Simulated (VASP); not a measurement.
# C (Fd-3m) in VASP: notebook

C is run at these levels: PBE; tasks: single point, relaxation of cell and atoms.

Program: VASP 6.6.1. These are calculated values, not measurements. Logs are shortened: lines on timing, memory, paths and dates and some standing lists are left out, and cuts for length are marked.

### 1 The cell of the first run

The structure is cubic, space group Fd-3m (No. 227). The conventional cell has a = 3.561 Å, b = 3.561 Å, c = 3.561 Å, α = 90.00°, β = 90.00°, γ = 90.00°. C (site symmetry -43m) has 4 C at 1.54 Å within 2.1 Å.

### 2 Single point, PBE

INCAR reads:

```
  PREC = Accurate
  ENCUT = 600
  EDIFF = 1E-6
  ISMEAR = 0
  SIGMA = 0.02
  LREAL = False
  LASPH = True
  NELM = 120
  ALGO = Normal
  ISIF = 2
  LWAVE = False
  LCHARG = True
  GGA = PE
  LELF = True
  LVHAR = True
  NBANDS = 11
  GGA_COMPAT = False
```

KPOINTS reads:

```
regular mesh
0
Gamma
  12 12 12
```

POSCAR reads:

```
C
1.0
    0.0000000000      1.7803891387      1.7803891387
    1.7803891387      0.0000000000      1.7803891387
    1.7803891387      1.7803891387      0.0000000000
C
2
Direct
    0.0000000000      0.0000000000      0.0000000000
    0.2500000000      0.2500000000      0.2500000000
```

Potentials or basis: VASP PAW PBE potentials, release 64 (C).

The run is started by

```bash
cat potpaw_PBE.64/C/POTCAR > POTCAR
mpirun -np 1 vasp_std > vasp.out
```

OUTCAR:

```text
PREC = Accurate
   ENCUT = 600
   EDIFF = 1E-6
   ISMEAR = 0
   LREAL = False
   LASPH = True
   NELM = 120
   ISIF = 2
   GGA = PE

 ion  position               nearest neighbor table
   1  0.000  0.000  0.000-   2 1.54   2 1.54   2 1.54   2 1.54
   2  0.250  0.250  0.250-   1 1.54   1 1.54   1 1.54   1 1.54

  LATTYP: Found a face centered cubic cell.
 ALAT       =     3.5607782774

  Lattice vectors:

 A1 = (   0.0000000000,   1.7803891387,   1.7803891387)
 A2 = (   1.7803891387,   0.0000000000,   1.7803891387)
 A3 = (   1.7803891387,   1.7803891387,   0.0000000000)

Analysis of symmetry for initial positions (statically):
=====================================================================
 Subroutine PRICEL returns:
 Original cell was already a primitive cell.

 Routine SETGRP: Setting up the symmetry group for a
 face centered cubic supercell.

 Subroutine GETGRP returns: Found 48 space group operations
 (whereof 24 operations were pure point group operations)
 out of a pool of 48 trial point group operations.

The static configuration has the point symmetry T_d .
 The point group associated with its full space group is O_h .

Analysis of symmetry for dynamics (positions and initial velocities):
=====================================================================
 Subroutine PRICEL returns:
 Original cell was already a primitive cell.

 Routine SETGRP: Setting up the symmetry group for a
 face centered cubic supercell.

 Subroutine GETGRP returns: Found 48 space group operations
 (whereof 24 operations were pure point group operations)
 out of a pool of 48 trial point group operations.

The dynamic configuration has the point symmetry T_d .
 The point group associated with its full space group is O_h .

 Subroutine INISYM returns: Found 48 space group operations
 (whereof 24 operations are pure point group operations),
 and found     1 'primitive' translations

----------------------------------------------------------------------------------------

                                     Primitive cell

  volume of cell :      11.2869

  direct lattice vectors                    reciprocal lattice vectors
     0.000000000  1.780389139  1.780389139    -0.280837480  0.280837480  0.280837480
     1.780389139  0.000000000  1.780389139     0.280837480 -0.280837480  0.280837480
     1.780389139  1.780389139  0.000000000     0.280837480  0.280837480 -0.280837480

  length of vectors
     2.517850466  2.517850466  2.517850466     0.486424785  0.486424785  0.486424785

  position of ions in fractional coordinates (direct lattice)
     0.000000000  0.000000000  0.000000000
     0.250000000  0.250000000  0.250000000

  ion indices of the primitive-cell ions
   primitive index   ion index
                 1           1
                 2           2

----------------------------------------------------------------------------------------

 KPOINTS: regular mesh

Automatic generation of k-mesh.
 Grid dimensions read from file:
 generate k-points for:   12   12   12

 Generating k-lattice:

  Cartesian coordinates                     Fractional coordinates (reciprocal lattice)
    -0.023403123  0.023403123  0.023403123     0.083333333  0.000000000  0.000000000
     0.023403123 -0.023403123  0.023403123     0.000000000  0.083333333  0.000000000
     0.023403123  0.023403123 -0.023403123     0.000000000  0.000000000  0.083333333

  Length of vectors
     0.040535399  0.040535399  0.040535399

  Shift w.r.t. Gamma in fractional coordinates (k-lattice)
     0.000000000  0.000000000  0.000000000

 Subroutine IBZKPT returns following result:
 ===========================================

 Found     72 irreducible k-points:

 Following reciprocal coordinates:
            Coordinates               Weight
  0.000000  0.000000  0.000000      1.000000
  0.083333  0.000000  0.000000      8.000000
  0.166667  0.000000  0.000000      8.000000
  0.250000  0.000000  0.000000      8.000000
  0.333333  0.000000  0.000000      8.000000
  0.416667  0.000000  0.000000      8.000000
[... 16 lines left out ...]
  0.500000  0.166667  0.000000     24.000000
 -0.416667  0.166667  0.000000     24.000000
 [... further k-points ...]
   k-points           NKPTS =     72   k-points in BZ     NKDIM =     72   number of bands    NBANDS=     11
   number of dos      NEDOS =    301   number of ions     NIONS =      2
   total plane-waves  NPLWV =   8000
   dimension x,y,z NGX =    20 NGY =   20 NGZ =   20
   dimension x,y,z NGXF=    40 NGYF=   40 NGZF=   40
   ions per type =               2
   NGX,Y,Z   is equivalent  to a cutoff of  13.21, 13.21, 13.21 a.u.
   NGXF,Y,Z  is equivalent  to a cutoff of  26.41, 26.41, 26.41 a.u.
 SYSTEM =  unknown system
   PREC   = accura    normal or accurate (medium, high low for compatibility)
   ISTART =      0    job   : 0-new  1-cont  2-samecut
   ICHARG =      2    charge: 1-file 2-atom 10-const
   ISPIN  =      1    spin polarized calculation?
   LNONCOLLINEAR =      F non collinear calculations
   LSORBIT =      F    spin-orbit coupling
   LASPH  =      T    aspherical Exc in radial PAW
   ENCUT  =  600.0 eV  44.10 Ry    6.64 a.u.   5.03  5.03  5.03*2*pi/ulx,y,z
   NELM   =    120;   NELMIN=  2; NELMDL= -5     # of ELM steps
   EDIFF  = 0.1E-05   stopping-criterion for ELM
   LREAL  =      F    real-space projection
   EDIFFG = 0.1E-04   stopping-criterion for IOM
   NSW    =      0    number of steps for IOM
   IBRION =     -1    ionic relax: 0-MD 1-quasi-New 2-CG
   NFREE  =      0    steps in history (QN), initial steepest desc. (CG)
   ISIF   =      2    stress and relaxation
   ISYM   =      2    0-nonsym 1-usesym 2-fastsym
   POTIM  = 0.5000    time-step for ionic-motion
   TEBEG  =    0.0;   TEEND  =   0.0 temperature during run
   PSTRESS=    0.0 pullay stress
   NELECT =       8.0000    total number of electrons
   NUPDOWN=      -1.0000    fix difference up-down
   EMIN   =  10.00;   EMAX   =-10.00  energy-range for DOS
   EFERMI =   0.00;   METHOD = LEGACY
   ISMEAR =     0;   SIGMA  =   0.02  broadening in eV -4-tet -1-fermi 0-gaus
   EFERMI_NEDOS =   21; number of points for ismear=-14 and -15
   IALGO  =     38    algorithm
   IMIX   =      4    mixing-type and parameters
     AMIX     =   0.40;   BMIX     =  1.00
     AMIX_MAG =   1.60;   BMIX_MAG =  1.00
  volume/ion in A,a.u.               =       5.64        38.08
  Fermi-wavevector in a.u.,A,eV,Ry     =   1.459643  2.758325 28.987985  2.130557
  Thomas-Fermi vector in A             =   2.576186
   LORBIT       =      0    0 simple, 1 ext, 2 COOP (PROOUT), +10 PAW based schemes
   GGA     = PE    functional components
   LHFCALC =     F    Hartree Fock is set to
   AEXX    =    0.0000 exact exchange contribution
   IVDW    =     0    specifies the selected vdW correction
   LEPSILON=     F    determine dielectric tensor
   LRPA    =     F    only Hartree local field effects (RPA)
 non-spin polarized calculation
 Gauss-broadening in eV      SIGMA  =   0.02
  energy-cutoff  :      600.00
  volume of cell :       11.29
 maximum number of plane-waves:       388
   NGX =  9   NGY =  9   NGZ =  9

 number of electron       7.9999999 magnetization

 Free energy of the ion-electron system (eV)
  ---------------------------------------------------
  ext. energy  EPLUGINS =         0.00000000
  ---------------------------------------------------
  free energy    TOTEN  =       -18.18881092 eV

  energy without entropy =      -18.18881092  energy(sigma->0) =      -18.18881092

 E-fermi :   9.8948     XC(G=0): -13.2759

 val. band max:        9.8012421726   @ k =   0.0000   0.0000   0.0000
 cond. band min:      13.9661462126   @ k =   0.3333   0.3333   0.0000
 fundamental gap:      4.1649040401
 Fermi energy:         9.8948125296

 k-point     1 :       0.0000    0.0000    0.0000
  band No.  band energies     occupation
      1     -11.7428      2.00000
      2       9.8012      2.00000
      3       9.8012      2.00000
      4       9.8012      2.00000
      5      15.4053      0.00000
      6      15.4053      0.00000
      7      15.4053      0.00000
      8      23.2478      0.00000
      9      29.1606      0.00000
     10      36.3926      0.00000
     11      36.3926      0.00000

 k-point     2 :       0.0833    0.0000    0.0000
  band No.  band energies     occupation
      1     -11.5500      2.00000
      2       8.5701      2.00000
      3       9.4768      2.00000
      4       9.4768      2.00000
      5      15.8304      0.00000
      6      15.8304      0.00000
      7      16.1258      0.00000
      8      23.4086      0.00000
      9      29.4811      0.00000
     10      34.2580      0.00000
     11      34.2580      0.00000

 k-point     3 :       0.1667    0.0000    0.0000
  band No.  band energies     occupation
      1     -10.9734      2.00000
      2       6.0310      2.00000
      3       8.7728      2.00000
      4       8.7728      2.00000
      5      16.7538      0.00000
      6      16.7538      0.00000
      7      17.2276      0.00000
      8      23.8712      0.00000
      9      30.1508      0.00000
     10      32.6563      0.00000
     11      32.6563      0.00000
[... 267 lines left out ...]
 k-point    23 :       0.5000    0.1667    0.0000
  band No.  band energies     occupation
      1      -5.9661      2.00000
      2      -2.2569      2.00000
      3       4.7952      2.00000
      4       5.8159      2.00000
      5      16.9193      0.00000
      6      20.5563      0.00000
      7      21.0932      0.00000
      8      24.1369      0.00000
      9      29.9996      0.00000
     10      33.7083      0.00000
     11      36.4614      0.00000

 k-point    24 :      -0.4167    0.1667    0.0000
  band No.  band energies     occupation
      1      -5.5324      2.00000
      2      -2.7770      2.00000
      3       4.3062      2.00000
      4       6.1962      2.00000
      5      17.3590      0.00000
      6      20.0636      0.00000
      7      21.0707      0.00000
      8      25.2999      0.00000
      9      29.3033      0.00000
     10      34.0434      0.00000
     11      34.4620      0.00000

 [... further k-points ...]

------------------------ aborting loop because EDIFF is reached ----------------------------------------

  FORCE on cell =-STRESS in cart. coord.  units (eV):
  Direction    XX          YY          ZZ          XY          YZ          ZX
  --------------------------------------------------------------------------------------
  -------------------------------------------------------------------------------------
  Total        0.2828391      0.2828391      0.2828391     -0.0000000     -0.0000000     -0.0000000
  in kB       40.1490503     40.1490503     40.1490503     -0.0000000     -0.0000000     -0.0000000
  external PRESSURE =      40.1490503 kB  Pullay stress =       0.0000000 kB

 VOLUME and BASIS-vectors are now :
 -----------------------------------------------------------------------------
  energy-cutoff  :      600.00
  volume of cell :       11.29
      direct lattice vectors                 reciprocal lattice vectors
     0.000000000  1.780389139  1.780389139    -0.280837480  0.280837480  0.280837480
     1.780389139  0.000000000  1.780389139     0.280837480 -0.280837480  0.280837480
     1.780389139  1.780389139  0.000000000     0.280837480  0.280837480 -0.280837480

 POSITION                                       TOTAL-FORCE (eV/Angst)
 -----------------------------------------------------------------------------------
      0.00000      0.00000      0.00000         0.000000      0.000000      0.000000
      0.89019      0.89019      0.89019        -0.000000     -0.000000     -0.000000
 -----------------------------------------------------------------------------------
    total drift:                                0.000000      0.000000      0.000000

  FREE ENERGIE OF THE ION-ELECTRON SYSTEM (eV)
  ---------------------------------------------------
  free  energy   TOTEN  =       -18.1888109250 eV

  energy  without entropy=      -18.1888109250  energy(sigma->0) =      -18.18881092
```

Wall time 7.2 s (1 thread of Intel Xeon (Emerald Rapids), shared host); peak memory 0.12 GiB.

Results:

```
Free energy            : -18.1888 eV
Pressure               : 4.0 GPa
Band gap on the k mesh : 4.16 eV (least direct gap 5.60 eV)
```

Levels at points of the mesh, in eV from the valence-band top:
```tsv
k point	band 1	band 2	band 3	band 4	band 5	band 6	band 7	band 8	band 9
(0.00, 0.00, 0.00)	-21.54	0.00	0.00	0.00	5.60	5.60	5.60	13.45	19.36
(0.50, 0.00, 0.00)	-15.74	-13.43	-2.81	-2.81	8.48	8.48	8.92	15.74	21.96
(0.50, 0.50, 0.00)	-12.80	-12.80	-6.33	-6.33	4.77	4.77	16.88	16.88	23.32
```

Caveat: the cell stands under pressure.

(Continued in part 2 of 2.)
